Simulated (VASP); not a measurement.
# Nb (Pm-3m) in VASP: a series of runs, part 2 of 2

VASP 6.6.1. Earlier steps stand in the parts before.

## 3. Electric field gradients, PBE

This run uses another cell than the first one, of 20.05 Å³/atom, 1.020 times its volume.

The input, INCAR:

```
PREC     = Accurate       # precision mode
ENCUT    = 520            # plane-wave cutoff, eV
EDIFF    = 1E-8           # SCF threshold, eV
ISMEAR   = -1             # smearing method
SIGMA    = 0.03           # smearing width, eV
LREAL    = False          # projectors in reciprocal space
LASPH    = True           # aspherical terms in the spheres
NELM     = 80             # most SCF steps
ALGO     = Normal         # electronic algorithm
ISIF     = 2              # what is computed and relaxed
LWAVE    = False          # write WAVECAR
LCHARG   = False          # write CHGCAR
GGA      = PE             # functional
LEFG     = True         
NBANDS   = 12             # bands
```

The input, KPOINTS:

```
regular mesh
0
Gamma
  13 13 13
```

The input, POSCAR:

```
Nb
1.0
    2.7167583790      0.0000000000      0.0000000000
    0.0000000000      2.7167583790      0.0000000000
    0.0000000000      0.0000000000      2.7167583790
Nb
1
Direct
    0.0000000000      0.0000000000      0.0000000000
```

Potentials or basis: VASP PAW PBE potentials, release 64 (Nb_sv).

On the command line:

```sh
cat potpaw_PBE.64/Nb_sv/POTCAR > POTCAR
mpirun -np 1 vasp_std > vasp.out
```

OUTCAR:

```text
PREC = Accurate
   ENCUT = 520
   EDIFF = 1E-8
   ISMEAR = -1
   LREAL = False
   LASPH = True
   NELM = 80
   ISIF = 2
   GGA = PE

 ion  position               nearest neighbor table
   1  0.000  0.000  0.000-

  LATTYP: Found a simple cubic cell.
 ALAT       =     2.7167583790

  Lattice vectors:

 A1 = (   2.7167583790,   0.0000000000,   0.0000000000)
 A2 = (   0.0000000000,   2.7167583790,   0.0000000000)
 A3 = (   0.0000000000,   0.0000000000,   2.7167583790)

Analysis of symmetry for initial positions (statically):
=====================================================================
 Subroutine PRICEL returns:
 Original cell was already a primitive cell.

 Routine SETGRP: Setting up the symmetry group for a
 simple cubic supercell.

 Subroutine GETGRP returns: Found 48 space group operations
 (whereof 48 operations were pure point group operations)
 out of a pool of 48 trial point group operations.

The static configuration has the point symmetry O_h .

Analysis of symmetry for dynamics (positions and initial velocities):
=====================================================================
 Subroutine PRICEL returns:
 Original cell was already a primitive cell.

 Routine SETGRP: Setting up the symmetry group for a
 simple cubic supercell.

 Subroutine GETGRP returns: Found 48 space group operations
 (whereof 48 operations were pure point group operations)
 out of a pool of 48 trial point group operations.

The dynamic configuration has the point symmetry O_h .

 Subroutine INISYM returns: Found 48 space group operations
 (whereof 48 operations are pure point group operations),
 and found     1 'primitive' translations

----------------------------------------------------------------------------------------

                                     Primitive cell

  volume of cell :      20.0518

  direct lattice vectors                    reciprocal lattice vectors
     2.716758379  0.000000000  0.000000000     0.368085733  0.000000000  0.000000000
     0.000000000  2.716758379  0.000000000     0.000000000  0.368085733  0.000000000
     0.000000000  0.000000000  2.716758379     0.000000000  0.000000000  0.368085733

  length of vectors
     2.716758379  2.716758379  2.716758379     0.368085733  0.368085733  0.368085733

  position of ions in fractional coordinates (direct lattice)
     0.000000000  0.000000000  0.000000000

  ion indices of the primitive-cell ions
   primitive index   ion index
                 1           1

----------------------------------------------------------------------------------------

 KPOINTS: regular mesh

Automatic generation of k-mesh.
 Grid dimensions read from file:
 generate k-points for:   13   13   13

 Generating k-lattice:

  Cartesian coordinates                     Fractional coordinates (reciprocal lattice)
[... 64 lines left out ...]
   IBRION =     -1    ionic relax: 0-MD 1-quasi-New 2-CG
   NFREE  =      0    steps in history (QN), initial steepest desc. (CG)
   ISIF   =      2    stress and relaxation
   ISYM   =      2    0-nonsym 1-usesym 2-fastsym
   POTIM  = 0.5000    time-step for ionic-motion
   TEBEG  =    0.0;   TEEND  =   0.0 temperature during run
   PSTRESS=    0.0 pullay stress
   NELECT =      13.0000    total number of electrons
   NUPDOWN=      -1.0000    fix difference up-down
   EMIN   =  10.00;   EMAX   =-10.00  energy-range for DOS
   EFERMI =   0.00;   METHOD = LEGACY
   ISMEAR =    -1;   SIGMA  =   0.03  broadening in eV -4-tet -1-fermi 0-gaus
   EFERMI_NEDOS =   21; number of points for ismear=-14 and -15
   IALGO  =     38    algorithm
   IMIX   =      4    mixing-type and parameters
     AMIX     =   0.40;   BMIX     =  1.00
     AMIX_MAG =   1.60;   BMIX_MAG =  1.00
  volume/ion in A,a.u.               =      20.05       135.32
  Fermi-wavevector in a.u.,A,eV,Ry     =   1.416897  2.677547 27.315015  2.007597
  Thomas-Fermi vector in A             =   2.538184
   LORBIT       =      0    0 simple, 1 ext, 2 COOP (PROOUT), +10 PAW based schemes
   GGA     = PE    functional components
   LHFCALC =     F    Hartree Fock is set to
   AEXX    =    0.0000 exact exchange contribution
   IVDW    =     0    specifies the selected vdW correction
   LEPSILON=     F    determine dielectric tensor
   LRPA    =     F    only Hartree local field effects (RPA)
 non-spin polarized calculation
  energy-cutoff  :      520.00
  volume of cell :       20.05
 maximum number of plane-waves:       552
   NGX = 11   NGY = 11   NGZ = 11

 number of electron      12.9999998 magnetization

 Free energy of the ion-electron system (eV)
  ---------------------------------------------------
  ext. energy  EPLUGINS =         0.00000000
  ---------------------------------------------------
  free energy    TOTEN  =        -9.24265301 eV

  energy without entropy =       -9.24019434  energy(sigma->0) =       -9.24142367

 E-fermi :   9.8477     XC(G=0): -11.8377

 val. band max:        9.8370200376   @ k =   0.3846   0.0769   0.0000
 cond. band min:       9.8882550036   @ k =   0.3846   0.3077   0.2308
 fundamental gap:      0.0512349660
 Fermi energy:         9.8476933738

 k-point     1 :       0.0000    0.0000    0.0000
  band No.  band energies     occupation
      1     -44.8436      2.00000
      2     -20.1260      2.00000
      3     -20.1260      2.00000
      4     -20.1260      2.00000
      5       4.2354      2.00000
      6       7.0458      2.00000
      7       7.0458      2.00000
      8      14.9368      0.00000
      9      14.9368      0.00000
     10      14.9368      0.00000
     11      24.4706      0.00000
     12      24.4706      0.00000
[... 331 lines left out ...]
 k-point    24 :       0.3846    0.3077    0.0000
  band No.  band energies     occupation
      1     -44.5570      2.00000
      2     -21.2682      2.00000
      3     -20.9659      2.00000
      4     -19.9224      2.00000
      5       6.9219      2.00000
      6       8.2395      2.00000
      7      11.7995      0.00000
      8      12.4296      0.00000
      9      13.0867      0.00000
     10      13.4291      0.00000
     11      19.5008      0.00000
     12      23.7281      0.00000

 [... further k-points ...]
[... 5 lines left out ...]
  --------------------------------------------------------------------------------------
  -------------------------------------------------------------------------------------
  Total       -0.0274638     -0.0274638     -0.0274638     -0.0000000     -0.0000000      0.0000000
  in kB       -2.1944110     -2.1944110     -2.1944110     -0.0000000     -0.0000000      0.0000000
  external PRESSURE =      -2.1944110 kB  Pullay stress =       0.0000000 kB

 VOLUME and BASIS-vectors are now :
 -----------------------------------------------------------------------------
  energy-cutoff  :      520.00
  volume of cell :       20.05
      direct lattice vectors                 reciprocal lattice vectors
     2.716758379  0.000000000  0.000000000     0.368085733  0.000000000  0.000000000
     0.000000000  2.716758379  0.000000000     0.000000000  0.368085733  0.000000000
     0.000000000  0.000000000  2.716758379     0.000000000  0.000000000  0.368085733

 POSITION                                       TOTAL-FORCE (eV/Angst)
 -----------------------------------------------------------------------------------
      0.00000      0.00000      0.00000         0.000000      0.000000      0.000000
 -----------------------------------------------------------------------------------
    total drift:                               -0.000000     -0.000000     -0.000000

  FREE ENERGIE OF THE ION-ELECTRON SYSTEM (eV)
  ---------------------------------------------------
  free  energy   TOTEN  =        -9.2426530061 eV

  energy  without entropy=       -9.2401943382  energy(sigma->0) =       -9.24142367

 Electric field gradients (V/A^2)
---------------------------------------------------------------------
 ion       V_xx      V_yy      V_zz      V_xy      V_xz      V_yz
---------------------------------------------------------------------
   1      -0.000     0.000     0.000    -0.000    -0.000    -0.000
---------------------------------------------------------------------

 Electric field gradients after diagonalization (V/A^2)
 (convention: |V_zz| > |V_xx| > |V_yy|)
----------------------------------------------------------------------
 ion       V_xx      V_yy      V_zz     asymmetry (V_yy - V_xx)/ V_zz
----------------------------------------------------------------------
   1       0.000    -0.000     0.000      -0.757
----------------------------------------------------------------------

           NMR quadrupolar parameters

 Cq : quadrupolar parameter    Cq=e*Q*V_zz/h
 eta: asymmetry parameters     (V_yy - V_xx)/ V_zz
 Q  : nuclear electric quadrupole moment in mb (millibarn)
----------------------------------------------------------------------
 ion       Cq(MHz)       eta       Q (mb)
----------------------------------------------------------------------
   1       0.000      -0.757       1.000
----------------------------------------------------------------------
```

Wall time 28 s (1 thread of AMD EPYC 7R13, shared host); peak memory 0.1 GiB.

Results:

```yaml
Free_energy: -9.2427 eV
Pressure: -0.2 GPa
```

Levels at points of the mesh, in eV from the Fermi level:
| k point | band 5 | band 6 | band 7 | band 8 | band 9 | band 10 |
| --- | --- | --- | --- | --- | --- | --- |
| (0.00, 0.00, 0.00) | -5.61 | -2.80 | -2.80 | 5.09 | 5.09 | 5.09 |

Caveat: without QUAD_EFG the Cq values of the log hold for a quadrupole moment of 1 mb, not for the nuclei.

## 4. Electric field gradients, PBE (volume scaled by 1.02)

The input, INCAR:

```
PREC     = Accurate       # precision mode
ENCUT    = 520            # plane-wave cutoff, eV
EDIFF    = 1E-8           # SCF threshold, eV
ISMEAR   = -1             # smearing method
SIGMA    = 0.03           # smearing width, eV
LREAL    = F              # projectors in reciprocal space
LASPH    = T              # aspherical terms in the spheres
NELM     = 60             # most SCF steps
ALGO     = Normal         # electronic algorithm
ISIF     = 2              # what is computed and relaxed
LWAVE    = F              # write WAVECAR
LCHARG   = F              # write CHGCAR
GGA      = PE             # functional
LEFG     = T            
NBANDS   = 12             # bands
```

KPOINTS is that of step 3.

The input, POSCAR:

```
Nb
1.0
    2.7347506807      0.0000000000      0.0000000000
    0.0000000000      2.7347506807      0.0000000000
    0.0000000000      0.0000000000      2.7347506807
Nb
1
Direct
    0.0000000000      0.0000000000      0.0000000000
```

Potentials or basis: VASP PAW PBE potentials, release 64 (Nb_sv).

On the command line:

```sh
cat potpaw_PBE.64/Nb_sv/POTCAR > POTCAR
mpirun -np 1 vasp_std > vasp.out
```

OUTCAR:

```text
PREC = Accurate
   ENCUT = 520
   EDIFF = 1E-8
   ISMEAR = -1
   LREAL = F
   LASPH = T
   NELM = 60
   ISIF = 2
   GGA = PE

 ion  position               nearest neighbor table
   1  0.000  0.000  0.000-

  LATTYP: Found a simple cubic cell.
 ALAT       =     2.7347506807

  Lattice vectors:

 A1 = (   2.7347506807,   0.0000000000,   0.0000000000)
 A2 = (   0.0000000000,   2.7347506807,   0.0000000000)
 A3 = (   0.0000000000,   0.0000000000,   2.7347506807)

Analysis of symmetry for initial positions (statically):
[... 563 lines left out ...]

  FREE ENERGIE OF THE ION-ELECTRON SYSTEM (eV)
  ---------------------------------------------------
  free  energy   TOTEN  =        -9.2391665545 eV

  energy  without entropy=       -9.2367082889  energy(sigma->0) =       -9.23793742

 Electric field gradients (V/A^2)
---------------------------------------------------------------------
 ion       V_xx      V_yy      V_zz      V_xy      V_xz      V_yz
---------------------------------------------------------------------
   1       0.000     0.000    -0.000     0.000    -0.000     0.000
---------------------------------------------------------------------

 Electric field gradients after diagonalization (V/A^2)
 (convention: |V_zz| > |V_xx| > |V_yy|)
----------------------------------------------------------------------
 ion       V_xx      V_yy      V_zz     asymmetry (V_yy - V_xx)/ V_zz
----------------------------------------------------------------------
   1       0.000     0.000    -0.000       0.047
----------------------------------------------------------------------

           NMR quadrupolar parameters

 Cq : quadrupolar parameter    Cq=e*Q*V_zz/h
 eta: asymmetry parameters     (V_yy - V_xx)/ V_zz
 Q  : nuclear electric quadrupole moment in mb (millibarn)
----------------------------------------------------------------------
 ion       Cq(MHz)       eta       Q (mb)
----------------------------------------------------------------------
   1      -0.000       0.047       1.000
----------------------------------------------------------------------
```

Run time: 33 s. Hardware: 1 thread of AMD EPYC 7R13, shared host; peak memory 0.1 GiB.

Results:

- Free energy: -9.2392 eV
- Pressure: -2.8 GPa

Levels at points of the mesh, in eV from the Fermi level:
```tsv
k point	band 5	band 6	band 7	band 8	band 9	band 10
(0.00, 0.00, 0.00)	-5.57	-2.73	-2.73	4.97	4.97	4.97
```

Caveat: the cell differs from its parent crystal (volume scaled by 1.02); without QUAD_EFG the Cq values of the log hold for a quadrupole moment of 1 mb, not for the nuclei.

## 5. Electric field gradients, PBE (volume scaled by 1.04)

The input, INCAR:

```
SYSTEM = Nb
PREC = Accurate
ENCUT = 520
EDIFF = 1E-8
ISMEAR = -1
SIGMA = 0.03
LREAL = .False.
LASPH = .True.
NELM = 60
ALGO = Normal
ISIF = 2
LWAVE = .False.
LCHARG = .False.
GGA = PE
LEFG = .True.
NBANDS = 12
```

The input, KPOINTS:

```
Automatic mesh
0
Gamma
  13 13 13
  0 0 0
```

The input, POSCAR:

```
Nb
1.0
    2.7525092996      0.0000000000      0.0000000000
    0.0000000000      2.7525092996      0.0000000000
    0.0000000000      0.0000000000      2.7525092996
Nb
1
Direct
    0.0000000000      0.0000000000      0.0000000000
```

Potentials or basis: VASP PAW PBE potentials, release 64 (Nb_sv).

On the command line:

```sh
cat potpaw_PBE.64/Nb_sv/POTCAR > POTCAR
mpirun -np 1 vasp_std > vasp.out
```

OUTCAR:

```text
SYSTEM = Nb
   PREC = Accurate
   ENCUT = 520
   EDIFF = 1E-8
   ISMEAR = -1
   LREAL = .False.
   LASPH = .True.
   NELM = 60
   ISIF = 2
   GGA = PE

 ion  position               nearest neighbor table
   1  0.000  0.000  0.000-

  LATTYP: Found a simple cubic cell.
 ALAT       =     2.7525092996

  Lattice vectors:

 A1 = (   2.7525092996,   0.0000000000,   0.0000000000)
 A2 = (   0.0000000000,   2.7525092996,   0.0000000000)
 A3 = (   0.0000000000,   0.0000000000,   2.7525092996)

Analysis of symmetry for initial positions (statically):
=====================================================================
 Subroutine PRICEL returns:
 Original cell was already a primitive cell.

 Routine SETGRP: Setting up the symmetry group for a
 simple cubic supercell.

 Subroutine GETGRP returns: Found 48 space group operations
 (whereof 48 operations were pure point group operations)
 out of a pool of 48 trial point group operations.

[... 537 lines left out ...]

 VOLUME and BASIS-vectors are now :
 -----------------------------------------------------------------------------
  energy-cutoff  :      520.00
  volume of cell :       20.85
      direct lattice vectors                 reciprocal lattice vectors
     2.752509300  0.000000000  0.000000000     0.363304858  0.000000000  0.000000000
     0.000000000  2.752509300  0.000000000     0.000000000  0.363304858  0.000000000
     0.000000000  0.000000000  2.752509300     0.000000000  0.000000000  0.363304858

 POSITION                                       TOTAL-FORCE (eV/Angst)
 -----------------------------------------------------------------------------------
      0.00000      0.00000      0.00000         0.000000      0.000000      0.000000
 -----------------------------------------------------------------------------------
    total drift:                               -0.000000     -0.000000     -0.000000

  FREE ENERGIE OF THE ION-ELECTRON SYSTEM (eV)
  ---------------------------------------------------
  free  energy   TOTEN  =        -9.2296409084 eV

  energy  without entropy=       -9.2271458175  energy(sigma->0) =       -9.22839336

 Electric field gradients (V/A^2)
---------------------------------------------------------------------
 ion       V_xx      V_yy      V_zz      V_xy      V_xz      V_yz
---------------------------------------------------------------------
   1      -0.000    -0.000    -0.000    -0.000    -0.000     0.000
---------------------------------------------------------------------

 Electric field gradients after diagonalization (V/A^2)
 (convention: |V_zz| > |V_xx| > |V_yy|)
----------------------------------------------------------------------
 ion       V_xx      V_yy      V_zz     asymmetry (V_yy - V_xx)/ V_zz
----------------------------------------------------------------------
   1      -0.000    -0.000    -0.000      -0.113
----------------------------------------------------------------------

           NMR quadrupolar parameters

 Cq : quadrupolar parameter    Cq=e*Q*V_zz/h
 eta: asymmetry parameters     (V_yy - V_xx)/ V_zz
 Q  : nuclear electric quadrupole moment in mb (millibarn)
----------------------------------------------------------------------
 ion       Cq(MHz)       eta       Q (mb)
----------------------------------------------------------------------
   1      -0.000      -0.113       1.000
----------------------------------------------------------------------
```

OSZICAR:

```text
N       E                     dE             d eps       ncg     rms          rms(c)
DAV:   1     0.119411010581E+03    0.11941E+03   -0.71745E+03  2016   0.106E+03
DAV:   2    -0.422993791012E+01   -0.12364E+03   -0.11874E+03  2180   0.384E+02
DAV:   3    -0.916478671549E+01   -0.49348E+01   -0.46254E+01  2872   0.654E+01
DAV:   4    -0.952770867059E+01   -0.36292E+00   -0.36045E+00  2964   0.166E+01
DAV:   5    -0.953843378531E+01   -0.10725E-01   -0.10722E-01  2964   0.228E+00    0.617E+00
DAV:   6    -0.924091957981E+01    0.29751E+00   -0.52540E-01  3200   0.868E+00    0.229E+00
DAV:   7    -0.922308388844E+01    0.17836E-01   -0.12383E-01  3372   0.419E+00    0.900E-01
DAV:   8    -0.922954201500E+01   -0.64581E-02   -0.12152E-02  2300   0.140E+00    0.340E-02
DAV:   9    -0.922963653327E+01   -0.94518E-04   -0.10855E-03  3344   0.243E-01    0.563E-02
DAV:  10    -0.922964645897E+01   -0.99257E-05   -0.17367E-05  2484   0.459E-02    0.389E-02
DAV:  11    -0.922964122870E+01    0.52303E-05   -0.20896E-05  2640   0.770E-02    0.520E-03
DAV:  12    -0.922964116053E+01    0.68170E-07   -0.27177E-07  2704   0.487E-03    0.382E-03
DAV:  13    -0.922964090566E+01    0.25487E-06   -0.16205E-07  2796   0.522E-03    0.142E-04
DAV:  14    -0.922964092925E+01   -0.23590E-07   -0.62980E-09  1828   0.794E-04    0.283E-04
DAV:  15    -0.922964091112E+01    0.18126E-07   -0.10155E-09  1360   0.382E-04    0.403E-05
DAV:  16    -0.922964090843E+01    0.26939E-08   -0.40433E-10  1276   0.261E-04
   1 F= -.92296409E+01 E0= -.92283934E+01  d E =-.249509E-02
```

It took 32 s on 1 thread of AMD EPYC 7R13, shared host; peak memory 0.11 GiB.

What came out:

```yaml
Free_energy: -9.2296 eV
Pressure: -5.1 GPa
```

Caveat: the cell differs from its parent crystal (volume scaled by 1.04); without QUAD_EFG the Cq values of the log hold for a quadrupole moment of 1 mb, not for the nuclei.

## 6. Overview

```csv
cell,gap on the mesh (eV),pressure (GPa)
"a = 2.699 Å, 1 atom",none,2.6
"a = 2.717 Å, 1 atom",none,-0.2
"a = 2.735 Å, 1 atom",none,-2.8
"a = 2.753 Å, 1 atom",none,-5.1
```

Alike in all rows: task electric field gradients; level PBE; potentials or basis VASP PAW PBE potentials, release 64 (Nb_sv); no spin polarisation; k mesh 13 × 13 × 13; cutoff (eV) 520; smearing fermi-dirac 0.03 eV.

Absolute energies hang on the potentials; compare differences alone.
